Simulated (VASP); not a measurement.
A run of VASP 6.6.1 is set up as follows.

INCAR

```
SYSTEM = Si12O23
PREC = Accurate
ENCUT = 520
EDIFF = 1E-6
ISMEAR = 0
SIGMA = 0.01
LREAL = Auto
LASPH = .TRUE.
NELM = 80
ALGO = Normal
ISIF = 2
LWAVE = .FALSE.
LCHARG = .TRUE.
GGA = PE
LELF = .TRUE.
LVHAR = .TRUE.
NBANDS = 116
```

The input KPOINTS:

```
Automatic mesh
0
Gamma
  2 2 2
  0.5 0.5 0.5
```

The input POSCAR:

```
Si12O23
1.0
    5.1053795026      0.0000000000      5.5850507228
    5.1053795026      0.0000000000     -5.5850507228
    0.0000000000      8.8427766904      0.0000000000
Si O
12 23
Direct
    0.6737110642      0.0359058403      0.2594214490
    0.2129821089      0.5414117797      0.2486206415
    0.9662572546      0.2873603412      0.7515848439
    0.4492433905      0.7922429529      0.7484804450
    0.3262889358      0.9640941597      0.2594214490
    0.7870178911      0.4585882203      0.2486206415
    0.5507566095      0.2077570471      0.7484804450
    0.0337427454      0.7126396588      0.7515848439
    0.7373191670      0.7492990634     -0.0001874675
    0.2626808330      0.2507009366     -0.0001874675
    0.0000000000      0.0000000000      0.4941905869
    0.5000000000      0.5000000000      0.4967213644
    0.0000000000      0.5000000000      0.2812339493
    0.7587319333      0.2390619370      0.7948818720
    0.2412680667      0.7609380630      0.7948818720
    0.3214356449      0.4712834175      0.3931427552
    0.8155282798      0.9907820907      0.3942586059
    0.5636743337      0.7311033707      0.8911103923
    0.0844774787      0.2288997839      0.8947306401
    0.1844717202      0.0092179093      0.3942586059
    0.6785643551      0.5287165825      0.3931427552
    0.4363256663      0.2688966293      0.8911103923
    0.9155225213      0.7711002161      0.8947306401
    0.2780430541      0.7514170248      0.2211891037
    0.7219569459      0.2485829752      0.2211891037
    0.5000000000      1.0000000000      0.7068777475
    0.0000000000      0.5000000000      0.7182908679
    0.7269971318      0.9212447503      0.1101627905
    0.2628312483      0.4323550497      0.0982571063
    0.0144854740      0.1782175986      0.6000920495
    0.4914116310      0.6769310895      0.5996074028
    0.2730028682      0.0787552497      0.1101627905
    0.7371687517      0.5676449503      0.0982571063
    0.5085883690      0.3230689105      0.5996074028
    0.9855145260      0.8217824014      0.6000920495
```

Potentials or basis: VASP PAW PBE potentials, release 64 (Si, O).

Command:

```sh
$ cat potpaw_PBE.64/Si/POTCAR potpaw_PBE.64/O/POTCAR > POTCAR
$ mpirun -np 1 vasp_std > vasp.out
```

Task: Predict the band gap on the k mesh.

Result: 5.30 eV.

Task: What does it give for the largest force?

Result: 0.043 eV/Å.

Task: What does it give for the pressure?

Result: -3.2 GPa.

Stress tensor (GPa, compression positive):
```
-4.34  0.00 -0.85
 0.00 -1.95  0.00
-0.85  0.00 -3.23
```

Caveat: the cell differs from its parent crystal (atoms taken out, then relaxed in part).

Time and hardware: the PBE single point behind this (35 atoms in its input) took 6.9 min of wall time on one MPI rank of AMD EPYC 7R43 (Zen 3). The host was shared, so the time is rough.
